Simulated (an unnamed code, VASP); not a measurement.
## Two plane-wave programs on MoS2

```xyz
6
Lattice="3.1851 0.0000 0.0000 -1.5925 2.7584 0.0000 0.0000 0.0000 14.5118" Properties=species:S:1:pos:R:3 pbc="T T T"
Mo    1.5925    0.9195    3.6280
Mo    0.0000    1.8389   10.8839
S     1.5925    0.9195    9.3526
S     0.0000    1.8389    5.1592
S     1.5925    0.9195   12.4152
S     0.0000    1.8389    2.0967
```

Change from the starting cell: strain along c alone, the other axes held, atoms relaxed: -2.0 %.

Alike in both runs: task relaxation of the atoms; functional PBE; k mesh 12 × 12 × 2; occupations gaussian, width 0.02 eV; no spin polarisation.

|  | VASP | unnamed code |
| --- | --- | --- |
| version | VASP 6.6.1 | unnamed code |
| potentials or method | VASP PAW PBE potentials, release 64 (Mo_sv, S) | scalar-relativistic, plane waves, PAW |
| plane-wave cutoff (eV) | 520 | 420 |
| valence electrons in the cell | 52 | 52 |

The unnamed code gave:

```
gap on the k mesh at the Fermi level, each at its own relaxed structure (eV) : 1.41
```

Which values does VASP return?

gap on the k mesh at the Fermi level, each at its own relaxed structure (eV): 1.42.

The unnamed code's warnings: stress scf threshold loose.

Run times:

|  | VASP | unnamed code |
| --- | --- | --- |
| wall time | not given | 29 s |
| run on | 4 cores (one MPI rank each) | 1 thread |
| processor | Intel Xeon Platinum 8259CL (Skylake/Cascade Lake) | Arm Neoverse V2 |
| launch command | `mpirun -np 4 vasp_std > vasp.out` | `dft run input.yaml --threads 1 --pin off --max-ram 2560MiB --backend cpu --events-out ev --progress --plain --runs-dir out` |

Each run was timed once on a shared host, so it is rough. The unnamed code's time covers its whole relaxation, of 4 steps. The unnamed code was a development build.
